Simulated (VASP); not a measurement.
In2SbAs:

```
As In Sb
1.0
     4.48242    0.00000    0.00000
     0.00000    4.48242    0.00000
     0.00000    0.00000    6.33312
As In Sb
1 2 1
Direct
  0.00000 0.00000 0.00000
  0.00000 0.50000 0.76687
  0.50000 0.00000 0.23313
  0.50000 0.50000 0.50000
```

Base run:

- Program: VASP 6.6.1
- Functional: PBE
- Potentials or basis: VASP PAW PBE potentials, release 64 (As, In_d, Sb)
- Cutoff: 500 eV
- k mesh: 4 × 4 × 4
- Occupations: fermi-dirac, width 0.02 eV
- Spin: no spin polarisation

Its results: band gap on the k mesh zero (filled and empty bands touch); pressure 1.8 GPa; largest force 0.007 eV/Å.

Q: The run is repeated on the same cell with these changes: functional from PBE to r2SCAN; cutoff from 500 eV to 550 eV. What comes out?

A: Band gap on the k mesh zero (filled and empty bands touch); pressure 0.2 GPa; largest force 0.022 eV/Å.

Caveats: semilocal functionals underestimate gaps, and a narrow one can read as zero; spin-orbit coupling is left out, which moves the levels of the heavy elements; the PAW data sets were made with another functional, which shifts forces and pressure a little (at least some runs).

Wall-clock times with 4 atoms in the input: PBE single point, 67 s; r2SCAN single point, 2.2 min. They ran on one MPI rank of Intel Xeon 8481C. Launch command: `mpirun -np 1 vasp_std > vasp.out`. The times give a sense of scale, and aren't a controlled comparison. The hosts were shared with other jobs, which can slow a run.
